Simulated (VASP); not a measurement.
Set up this calculation in VASP 6.6.1, as the native input.

```yaml
Task: single point
Functional: PBE
Potentials_or_basis: VASP PAW PBE potentials, release 64 (Sn_d, Bi_d, O)
Cutoff: 600 eV
k_mesh: 3 × 3 × 3
Occupations: gaussian, width 0.15 eV
Spin: no spin polarisation
Dipole_correction: no
Further_INCAR_settings: ALGO = Normal; EDIFF = 1e-06; NBANDS = 47
```

The structure of SnBi2O5 lies in POSCAR:

```
SnBi2O5
1.0
    3.1852258427      1.8389909977      4.7199549297
   -3.1852258427      1.8389909977      4.7199549297
    0.0000000000     -3.6779819954      4.7199549297
Sn Bi O
1 2 5
Direct
    0.5000000000      0.5000000000      0.5000000000
    0.7415609568      0.7415609568      0.7415609568
    0.2584390432      0.2584390432      0.2584390432
    0.1170931699      0.1170931699      0.1170931699
    0.8829068301      0.8829068301      0.8829068301
    0.5000000000      0.5000000000      0.0000000000
    0.0000000000      0.5000000000      0.5000000000
    0.5000000000      0.0000000000      0.5000000000
```

The cell was generated, and may not be a known phase.

One way to write it, as run:

INCAR

```
ALGO = Normal
EDIFF = 1E-6
ENCUT = 600
GGA = PE
GGA_COMPAT = F
ISIF = 2
ISMEAR = 0
LASPH = T
LCHARG = F
LREAL = F
LWAVE = F
NBANDS = 47
NELM = 120
PREC = Accurate
SIGMA = 0.15
```

KPOINTS

```
k-points
0
Gamma
  3 3 3
```

Potentials or basis: VASP PAW PBE potentials, release 64 (Sn_d, Bi_d, O).

Launch:

```bash
$ cat potpaw_PBE.64/Sn_d/POTCAR potpaw_PBE.64/Bi_d/POTCAR potpaw_PBE.64/O/POTCAR > POTCAR
$ mpirun -np 1 vasp_std > vasp.out
```

Results of the run:

```yaml
Pressure: 0.2 GPa
Largest_force: 0.068 eV/Å
Band_gap_on_the_k_mesh: 0.08 eV
```

Caveat: spin-orbit coupling is left out, which moves the levels of the heavy elements.

It took 66 s on 1 thread of Intel Xeon 8481C, with other jobs on the host, peak memory 0.34 GiB.
